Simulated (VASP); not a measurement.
Cu (a cell with a defect): relaxation of the atoms with PBE

Cu (a cell with a defect):

```
CELL_PARAMETERS angstrom
5.44462 0.00000 5.44462
5.44462 5.44462 0.00000
0.00000 5.44462 5.44462
ATOMIC_POSITIONS crystal
Cu 0.00000 0.16667 0.00000
Cu 0.00000 0.66667 0.00000
Cu 0.33333 0.00000 0.00000
Cu 0.33333 0.33333 0.00000
Cu 0.33333 0.66667 0.00000
Cu 0.66667 0.00000 0.00000
Cu 0.66667 0.33333 0.00000
Cu 0.66667 0.66667 0.00000
Cu 0.00000 0.00000 0.33333
Cu 0.00000 0.33333 0.33333
Cu 0.00000 0.66667 0.33333
Cu 0.33333 0.00000 0.33333
Cu 0.33333 0.33333 0.33333
Cu 0.33333 0.66667 0.33333
Cu 0.66667 0.00000 0.33333
Cu 0.66667 0.33333 0.33333
Cu 0.66667 0.66667 0.33333
Cu 0.00000 0.00000 0.66667
Cu 0.00000 0.33333 0.66667
Cu 0.00000 0.66667 0.66667
Cu 0.33333 0.00000 0.66667
Cu 0.33333 0.33333 0.66667
Cu 0.33333 0.66667 0.66667
Cu 0.66667 0.00000 0.66667
Cu 0.66667 0.33333 0.66667
Cu 0.66667 0.66667 0.66667
```

This cell differs from its parent crystal: atoms taken out.

* Program: VASP 6.6.1
* Task: relaxation of the atoms
* Functional: PBE
* Potentials or basis: VASP PAW PBE potentials, release 64 (Cu)
* Cutoff: 520 eV
* k mesh: 4 × 4 × 4
* Occupations: gaussian, width 0.1 eV
* Spin: no spin polarisation
* Dipole correction: no
* Further INCAR settings: LREAL = Auto; ALGO = Normal; EDIFF = 1e-06; IBRION = 2; EDIFFG = -0.02; NSW = 80

```yaml
Energy_gained_by_relaxing: 19.9 meV/atom
Ionic_steps: 8
Pressure_after_relaxing: -0.6 GPa
Largest_force_after_relaxing: 0.016 eV/Å
Band_gap_on_the_k_mesh: zero (bands 143 and 144 overlap by 1.47 eV)
```

Forces on the atoms (eV/Å):
```
Cu   0.000  0.000  0.000
Cu   0.000  0.000  0.000
Cu  -0.003  0.003 -0.008
Cu   0.001  0.001  0.010
Cu  -0.001 -0.001  0.010
Cu  -0.001 -0.001 -0.010
Cu   0.003 -0.003  0.008
Cu   0.001  0.001 -0.010
Cu   0.003 -0.003 -0.008
Cu   0.001  0.001  0.010
Cu  -0.001 -0.001  0.010
Cu  -0.007 -0.007  0.012
Cu   0.000  0.000 -0.001
Cu   0.007  0.007  0.012
Cu   0.007 -0.007  0.000
Cu   0.007 -0.007  0.000
Cu   0.006 -0.006  0.000
Cu  -0.001 -0.001 -0.010
Cu  -0.003  0.003  0.008
Cu   0.001  0.001 -0.010
Cu  -0.007  0.007  0.000
Cu  -0.007  0.007  0.000
Cu  -0.006  0.006  0.000
Cu   0.000  0.000  0.001
Cu   0.007  0.007 -0.012
Cu  -0.007 -0.007 -0.012
```

Stress tensor (GPa, compression positive):
```
-1.20 -0.31  0.00
-0.31 -1.20  0.00
 0.00  0.00  0.56
```

The path:
```
step  energy change (eV)  largest force (eV/Å)  pressure (GPa)
   1              0.0000                1.3423            0.47
   2             -0.2829                0.5840           -0.05
   3             -0.3837                0.3403           -0.15
   4             -0.4494                0.1925           -0.26
   5             -0.4907                0.1375           -0.52
   6             -0.5039                0.0939           -0.73
   7             -0.5165                0.0766           -0.67
   8             -0.5182                0.0156           -0.62
```

Final structure:
```
CELL_PARAMETERS angstrom
5.44462 0.00000 5.44462
5.44462 5.44462 0.00000
0.00000 5.44462 5.44462
ATOMIC_POSITIONS crystal
Cu 0.00000 0.16667 0.00000
Cu 0.00000 0.66667 0.00000
Cu 0.35476 0.98448 0.00961
Cu 0.32317 0.33243 0.99918
Cu 0.32317 0.67855 0.99918
Cu 0.67683 0.00090 0.00082
Cu 0.64524 0.34885 0.99039
Cu 0.67683 0.65479 0.00082
Cu 0.00961 0.98448 0.35476
Cu 0.99918 0.33243 0.32317
Cu 0.99918 0.67855 0.32317
Cu 0.33844 0.00004 0.33844
Cu 0.33048 0.33619 0.33048
Cu 0.33844 0.65642 0.33844
Cu 0.67610 0.00631 0.32390
Cu 0.67610 0.32702 0.32390
Cu 0.66888 0.66667 0.33112
Cu 0.00082 0.00090 0.67683
Cu 0.99039 0.34885 0.64524
Cu 0.00082 0.65479 0.67683
Cu 0.32390 0.00631 0.67610
Cu 0.32390 0.32702 0.67610
Cu 0.33112 0.66667 0.66888
Cu 0.66952 0.99715 0.66952
Cu 0.66156 0.33330 0.66156
Cu 0.66156 0.67691 0.66156
```

Levels at points of the mesh, in eV from the Fermi level:
| k point | band 141 | band 142 | band 143 | band 144 | band 145 | band 146 | band 147 | band 148 |
| --- | --- | --- | --- | --- | --- | --- | --- | --- |
| (0.00, 0.00, 0.00) | -1.52 | -1.49 | -1.43 | -1.24 | -1.20 | 3.07 | 3.16 | 3.16 |
| (0.50, 0.00, 0.00) | -0.30 | -0.19 | -0.15 | -0.13 | -0.11 | 1.17 | 1.34 | 1.40 |
| (0.00, 0.50, 0.00) | -0.27 | -0.26 | -0.19 | -0.15 | -0.06 | 1.11 | 1.24 | 1.27 |
| (0.50, 0.50, 0.00) | 0.04 | 0.12 | 0.13 | 0.17 | 0.47 | 0.53 | 0.61 | 0.61 |
| (0.50, 0.00, 0.50) | 0.09 | 0.22 | 0.23 | 0.28 | 0.34 | 0.49 | 0.61 | 0.71 |

It took 60 min on 1 × NVIDIA H100 80GB with 1 thread of AMD EPYC 7R13 Processor (Zen 3), with other jobs on the host, peak memory 1.8 GiB.

Caveat: the cell differs from its parent crystal (atoms taken out).
